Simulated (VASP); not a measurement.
# HoNbSe3 (P4mm) in VASP: notebook

Runs on HoNbSe3. Level: PBE. Tasks: single point.

All numbers are computed with VASP 6.6.1; they aren't measurements. Logs are shortened: lines on timing, memory, paths and dates and some standing lists are left out, and cuts for length are marked.

### Step 1. The cell of the first run

It takes space group P4mm (No. 99, tetragonal). The conventional cell has a = 4.584 Å, b = 4.584 Å, c = 5.794 Å, α = 90.00°, β = 90.00°, γ = 90.00°. Ho (site symmetry 4mm) has 12 Se at 3.31 to 3.77 Å and 4 Nb at 3.67 Å within 4.4 Å. Nb (site symmetry 4mm) has 5 Se at 2.39 to 2.53 Å within 3.2 Å. Se (site symmetry 2mm) has 2 Nb at 2.53 Å and 6 Se at 3.24 to 3.26 Å within 3.3 Å. Se (site symmetry 4mm) has 2 Nb at 2.39 to 3.40 Å and 4 Se at 3.26 Å and 4 Ho at 3.31 Å within 3.5 Å.

The cell was built from a structure type or drawn by symmetry, and may not be a known phase.

### Step 2. Single point, PBE

Input file INCAR:

```
SYSTEM = HoNbSe3
PREC     = Accurate       ! precision mode
ENCUT    = 500            ! plane-wave cutoff, eV
EDIFF    = 1E-6           ! SCF threshold, eV
ISMEAR   = 0              ! smearing method
SIGMA    = 0.1            ! smearing width, eV
LREAL    = .False.        ! projectors in reciprocal space
LASPH    = .True.         ! aspherical terms in the spheres
NELM     = 200            ! most SCF steps
ALGO     = Normal         ! electronic algorithm
ISIF     = 2              ! what is computed and relaxed
LWAVE    = .False.        ! write WAVECAR
LCHARG   = .False.        ! write CHGCAR
GGA      = PE             ! functional
NBANDS   = 28             ! bands
GGA_COMPAT= .False.      
LMAXMIX  = 6              ! l up to which the mixer works
```

Input file KPOINTS:

```
regular mesh
0
Gamma
  4 4 4
  0 0 0
```

Input file POSCAR:

```
HoNbSe3
1.0
    4.5836481600      0.0000000000      0.0000000000
    0.0000000000      4.5836481600      0.0000000000
    0.0000000000      0.0000000000      5.7943464800
Ho Nb Se
1 1 3
Direct
    0.0000000000      0.0000000000      0.9838940500
    0.5000000000      0.5000000000      0.6872155100
    0.0000000000      0.5000000000      0.5006765100
    0.5000000000      0.5000000000      0.1001364400
    0.5000000000      0.0000000000      0.5006765100
```

Potentials or basis: VASP PAW PBE potentials, release 64 (Ho_3, Nb_sv, Se), 4f in core.

Run with:

```sh
> cat potpaw_PBE.64/Ho_3/POTCAR potpaw_PBE.64/Nb_sv/POTCAR potpaw_PBE.64/Se/POTCAR > POTCAR
> mpirun -np 1 vasp_std > vasp.out
```

OUTCAR:

```text
SYSTEM = HoNbSe3
   PREC = Accurate
   ENCUT = 500
   EDIFF = 1E-6
   ISMEAR = 0
   LREAL = .False.
   LASPH = .True.
   NELM = 200
   ISIF = 2
   GGA = PE

 ion  position               nearest neighbor table
   1  0.000  0.000  0.984-
   2  0.500  0.500  0.687-   4 2.39   3 2.53   5 2.53   5 2.53   3 2.53
   3  0.000  0.500  0.501-   2 2.53   2 2.53
   4  0.500  0.500  0.100-   2 2.39
   5  0.500  0.000  0.501-   2 2.53   2 2.53

  LATTYP: Found a simple tetragonal cell.
 ALAT       =     4.5836481600
 C/A-ratio  =     1.2641342175

  Lattice vectors:

 A1 = (   4.5836481600,   0.0000000000,   0.0000000000)
 A2 = (   0.0000000000,   4.5836481600,   0.0000000000)
 A3 = (   0.0000000000,   0.0000000000,   5.7943464800)

Analysis of symmetry for initial positions (statically):
=====================================================================
 Subroutine PRICEL returns:
 Original cell was already a primitive cell.

 Routine SETGRP: Setting up the symmetry group for a
 simple tetragonal supercell.

 Subroutine GETGRP returns: Found  8 space group operations
 (whereof  8 operations were pure point group operations)
 out of a pool of 16 trial point group operations.

The static configuration has the point symmetry C_4v.

Analysis of symmetry for dynamics (positions and initial velocities):
=====================================================================
 Subroutine PRICEL returns:
 Original cell was already a primitive cell.

 Routine SETGRP: Setting up the symmetry group for a
 simple tetragonal supercell.

 Subroutine GETGRP returns: Found  8 space group operations
 (whereof  8 operations were pure point group operations)
 out of a pool of 16 trial point group operations.

The dynamic configuration has the point symmetry C_4v.

 Subroutine INISYM returns: Found  8 space group operations
 (whereof  8 operations are pure point group operations),
 and found     1 'primitive' translations

----------------------------------------------------------------------------------------

                                     Primitive cell

  volume of cell :     121.7382

  direct lattice vectors                    reciprocal lattice vectors
     4.583648160  0.000000000  0.000000000     0.218166832  0.000000000  0.000000000
     0.000000000  4.583648160  0.000000000     0.000000000  0.218166832  0.000000000
     0.000000000  0.000000000  5.794346480     0.000000000  0.000000000  0.172582017

  length of vectors
     4.583648160  4.583648160  5.794346480     0.218166832  0.218166832  0.172582017

  position of ions in fractional coordinates (direct lattice)
     0.000000000  0.000000000  0.983894050
     0.500000000  0.500000000  0.687215510
     0.000000000  0.500000000  0.500676510
     0.500000000  0.500000000  0.100136440
     0.500000000  0.000000000  0.500676510

  ion indices of the primitive-cell ions
   primitive index   ion index
                 1           1
                 2           2
                 3           3
                 4           4
                 5           5

----------------------------------------------------------------------------------------

 KPOINTS: regular mesh

Automatic generation of k-mesh.
 Grid dimensions read from file:
 generate k-points for:    4    4    4

 Generating k-lattice:

  Cartesian coordinates                     Fractional coordinates (reciprocal lattice)
     0.054541708  0.000000000  0.000000000     0.250000000  0.000000000  0.000000000
     0.000000000  0.054541708  0.000000000     0.000000000  0.250000000  0.000000000
     0.000000000  0.000000000  0.043145504     0.000000000  0.000000000  0.250000000

  Length of vectors
     0.054541708  0.054541708  0.043145504

  Shift w.r.t. Gamma in fractional coordinates (k-lattice)
     0.000000000  0.000000000  0.000000000

 Subroutine IBZKPT returns following result:
 ===========================================

 Found     18 irreducible k-points:

 Following reciprocal coordinates:
            Coordinates               Weight
  0.000000  0.000000  0.000000      1.000000
  0.250000  0.000000  0.000000      4.000000
  0.500000  0.000000  0.000000      2.000000
  0.250000  0.250000  0.000000      4.000000
  0.500000  0.250000  0.000000      4.000000
  0.500000  0.500000  0.000000      1.000000
[... 10 lines left out ...]
  0.500000  0.250000  0.500000      4.000000
  0.500000  0.500000  0.500000      1.000000
   k-points           NKPTS =     18   k-points in BZ     NKDIM =     18   number of bands    NBANDS=     28
   number of dos      NEDOS =    301   number of ions     NIONS =      5
   total plane-waves  NPLWV =  54432
   dimension x,y,z NGX =    36 NGY =   36 NGZ =   42
   dimension x,y,z NGXF=    72 NGYF=   72 NGZF=   84
   ions per type =               1   1   3
   NGX,Y,Z   is equivalent  to a cutoff of  13.06, 13.06, 12.05 a.u.
   NGXF,Y,Z  is equivalent  to a cutoff of  26.11, 26.11, 24.10 a.u.
 SYSTEM =  HoNbSe3
   PREC   = accura    normal or accurate (medium, high low for compatibility)
   ISTART =      0    job   : 0-new  1-cont  2-samecut
   ICHARG =      2    charge: 1-file 2-atom 10-const
   ISPIN  =      1    spin polarized calculation?
   LNONCOLLINEAR =      F non collinear calculations
   LSORBIT =      F    spin-orbit coupling
   LASPH  =      T    aspherical Exc in radial PAW
   ENCUT  =  500.0 eV  36.75 Ry    6.06 a.u.   8.36  8.36 10.56*2*pi/ulx,y,z
   NELM   =    200;   NELMIN=  2; NELMDL= -5     # of ELM steps
   EDIFF  = 0.1E-05   stopping-criterion for ELM
   LREAL  =      F    real-space projection
   EDIFFG = 0.1E-04   stopping-criterion for IOM
   NSW    =      0    number of steps for IOM
   IBRION =     -1    ionic relax: 0-MD 1-quasi-New 2-CG
   NFREE  =      0    steps in history (QN), initial steepest desc. (CG)
   ISIF   =      2    stress and relaxation
   ISYM   =      2    0-nonsym 1-usesym 2-fastsym
   POTIM  = 0.5000    time-step for ionic-motion
   TEBEG  =    0.0;   TEEND  =   0.0 temperature during run
   PSTRESS=    0.0 pullay stress
   NELECT =      40.0000    total number of electrons
   NUPDOWN=      -1.0000    fix difference up-down
   EMIN   =  10.00;   EMAX   =-10.00  energy-range for DOS
   EFERMI =   0.00;   METHOD = LEGACY
   ISMEAR =     0;   SIGMA  =   0.10  broadening in eV -4-tet -1-fermi 0-gaus
   EFERMI_NEDOS =   21; number of points for ismear=-14 and -15
   IALGO  =     38    algorithm
   IMIX   =      4    mixing-type and parameters
     AMIX     =   0.40;   BMIX     =  1.00
     AMIX_MAG =   1.60;   BMIX_MAG =  1.00
  volume/ion in A,a.u.               =      24.35       164.31
  Fermi-wavevector in a.u.,A,eV,Ry     =   1.129672  2.134771 17.363205  1.276160
  Thomas-Fermi vector in A             =   2.266366
   LORBIT       =      0    0 simple, 1 ext, 2 COOP (PROOUT), +10 PAW based schemes
   GGA     = PE    functional components
   LHFCALC =     F    Hartree Fock is set to
   AEXX    =    0.0000 exact exchange contribution
   IVDW    =     0    specifies the selected vdW correction
   LEPSILON=     F    determine dielectric tensor
   LRPA    =     F    only Hartree local field effects (RPA)
 non-spin polarized calculation
 Gauss-broadening in eV      SIGMA  =   0.10
  energy-cutoff  :      500.00
  volume of cell :      121.74
 maximum number of plane-waves:      3125
 NGX is ok and might be reduce to    36
   NGX = 17   NGY = 17   NGZ = 21

 number of electron      39.9999998 magnetization

 Free energy of the ion-electron system (eV)
  ---------------------------------------------------
  ext. energy  EPLUGINS =         0.00000000
  ---------------------------------------------------
  free energy    TOTEN  =       -27.82664840 eV

  energy without entropy =      -27.80227713  energy(sigma->0) =      -27.81446276

 E-fermi :   5.6448     XC(G=0): -10.0516

 val. band max:        5.6061852921   @ k =   0.5000   0.5000   0.2500
 cond. band min:       5.7126908194   @ k =   0.2500   0.2500   0.0000
 fundamental gap:      0.1065055273
 Fermi energy:         5.6448168559

 k-point     1 :       0.0000    0.0000    0.0000
  band No.  band energies     occupation
      1     -49.9505      2.00000
      2     -26.1844      2.00000
      3     -26.0630      2.00000
      4     -26.0630      2.00000
      5     -20.2441      2.00000
      6     -20.2359      2.00000
[... 20 lines left out ...]
     27       7.6999      0.00000
     28       8.9680      0.00000

 k-point     2 :       0.2500    0.0000    0.0000
  band No.  band energies     occupation
      1     -49.9504      2.00000
      2     -26.1839      2.00000
      3     -26.0723      2.00000
      4     -26.0625      2.00000
      5     -20.2467      2.00000
      6     -20.2428      2.00000
[... 20 lines left out ...]
     27       8.1511      0.00000
     28       8.2290      0.00000

 k-point     3 :       0.5000    0.0000    0.0000
  band No.  band energies     occupation
      1     -49.9502      2.00000
      2     -26.1832      2.00000
      3     -26.0816      2.00000
      4     -26.0620      2.00000
      5     -20.2575      2.00000
      6     -20.2416      2.00000
[... 20 lines left out ...]
     27       8.0608      0.00000
     28       8.0730      0.00000

 k-point     4 :       0.2500    0.2500    0.0000
  band No.  band energies     occupation
      1     -49.9502      2.00000
      2     -26.1832      2.00000
      3     -26.0720      2.00000
      4     -26.0718      2.00000
      5     -20.2458      2.00000
      6     -20.2444      2.00000
[... 20 lines left out ...]
     27       7.9803      0.00000
     28       8.3320      0.00000

 k-point     5 :       0.5000    0.2500    0.0000
  band No.  band energies     occupation
      1     -49.9501      2.00000
      2     -26.1824      2.00000
      3     -26.0813      2.00000
      4     -26.0714      2.00000
      5     -20.2551      2.00000
      6     -20.2435      2.00000
[... 20 lines left out ...]
     27       8.1933      0.00000
     28       8.3878      0.00000

 k-point     6 :       0.5000    0.5000    0.0000
  band No.  band energies     occupation
      1     -49.9499      2.00000
      2     -26.1815      2.00000
      3     -26.0809      2.00000
      4     -26.0809      2.00000
      5     -20.2528      2.00000
      6     -20.2528      2.00000
[... 277 lines left out ...]
      5     -20.2571      2.00000
      6     -20.2427      2.00000
[... 20 lines left out ...]
     27       8.0285      0.00000
     28       8.8526      0.00000

 k-point    16 :       0.2500    0.2500    0.5000
  band No.  band energies     occupation
      1     -49.9502      2.00000
      2     -26.1842      2.00000
      3     -26.0719      2.00000
      4     -26.0717      2.00000
      5     -20.2456      2.00000
      6     -20.2442      2.00000
[... 20 lines left out ...]
     27       8.4427      0.00000
     28       8.7360      0.00000

 k-point    17 :       0.5000    0.2500    0.5000
  band No.  band energies     occupation
      1     -49.9501      2.00000
      2     -26.1834      2.00000
      3     -26.0812      2.00000
      4     -26.0714      2.00000
      5     -20.2549      2.00000
      6     -20.2435      2.00000
[... 20 lines left out ...]
     27       7.9119      0.00000
     28       8.7633      0.00000

 k-point    18 :       0.5000    0.5000    0.5000
  band No.  band energies     occupation
      1     -49.9499      2.00000
      2     -26.1825      2.00000
      3     -26.0808      2.00000
      4     -26.0808      2.00000
      5     -20.2527      2.00000
      6     -20.2527      2.00000
[... 20 lines left out ...]
     27       8.2123      0.00000
     28       8.2157      0.00000

------------------------ aborting loop because EDIFF is reached ----------------------------------------

  FORCE on cell =-STRESS in cart. coord.  units (eV):
  Direction    XX          YY          ZZ          XY          YZ          ZX
  --------------------------------------------------------------------------------------
  -------------------------------------------------------------------------------------
  Total        0.3834899      0.3834899      0.0534940      0.0000000      0.0000000      0.0000000
  in kB        5.0470484      5.0470484      0.7040257      0.0000000      0.0000000      0.0000000
  external PRESSURE =       3.5993741 kB  Pullay stress =       0.0000000 kB

 VOLUME and BASIS-vectors are now :
 -----------------------------------------------------------------------------
  energy-cutoff  :      500.00
  volume of cell :      121.74
      direct lattice vectors                 reciprocal lattice vectors
     4.583648160  0.000000000  0.000000000     0.218166832  0.000000000  0.000000000
     0.000000000  4.583648160  0.000000000     0.000000000  0.218166832  0.000000000
     0.000000000  0.000000000  5.794346480     0.000000000  0.000000000  0.172582017

 POSITION                                       TOTAL-FORCE (eV/Angst)
 -----------------------------------------------------------------------------------
      0.00000      0.00000      5.70102        -0.000000      0.000000     -0.180024
      2.29182      2.29182      3.98196         0.000000      0.000000     -0.126072
      0.00000      2.29182      2.90109        -0.000000      0.000000      0.271668
      2.29182      2.29182      0.58023        -0.000000     -0.000000     -0.237240
      2.29182      0.00000      2.90109        -0.000000     -0.000000      0.271668
 -----------------------------------------------------------------------------------
    total drift:                                0.000000      0.000000     -0.000309

  FREE ENERGIE OF THE ION-ELECTRON SYSTEM (eV)
  ---------------------------------------------------
  free  energy   TOTEN  =       -27.8266483997 eV

  energy  without entropy=      -27.8022771285  energy(sigma->0) =      -27.81446276
```

Run time: 35 s. Hardware: 1 thread of Intel Xeon 6975P-C (Granite Rapids), shared host; peak memory 0.25 GiB.

What came out:

```
Free energy            : -27.8266 eV
Pressure               : 0.4 GPa
Largest force          : 0.272 eV/Å
Band gap on the k mesh : zero (bands 20 and 21 overlap by 1.26 eV)
```

Forces on the atoms (eV/Å):
```
Ho   0.000  0.000 -0.180
Nb   0.000  0.000 -0.126
Se   0.000  0.000  0.272
Se   0.000  0.000 -0.237
Se   0.000  0.000  0.272
```

Levels at points of the mesh, in eV from the Fermi level:
| k point | band 17 | band 18 | band 19 | band 20 | band 21 | band 22 | band 23 | band 24 |
| --- | --- | --- | --- | --- | --- | --- | --- | --- |
| (0.00, 0.00, 0.00) | -2.68 | -1.20 | -1.20 | -1.02 | -1.00 | -0.40 | 0.78 | 0.78 |
| (0.50, 0.00, 0.00) | -3.50 | -3.12 | -2.74 | 0.08 | 0.37 | 0.56 | 1.78 | 1.87 |
| (0.50, 0.50, 0.00) | -3.37 | -3.25 | -0.57 | 0.08 | 0.52 | 0.59 | 0.59 | 1.45 |
| (0.00, 0.00, 0.50) | -3.00 | -1.31 | -1.31 | -0.94 | 0.73 | 0.77 | 1.30 | 1.30 |
| (0.50, 0.00, 0.50) | -2.99 | -2.88 | -2.03 | -0.09 | 0.58 | 0.90 | 1.19 | 1.45 |
| (0.50, 0.50, 0.50) | -1.69 | -1.69 | -1.11 | -0.77 | -0.77 | 0.33 | 0.65 | 1.60 |

Caveat: spin-orbit coupling is left out, which moves the levels of the heavy elements; the 4f electrons are frozen in the core, so they carry no moment and show no levels; the run has no spin polarisation. With open d or f shells a metallic result of PBE can be an artefact of self-interaction; +U or a hybrid may open a gap.

(Continued in part 2 of 2.)
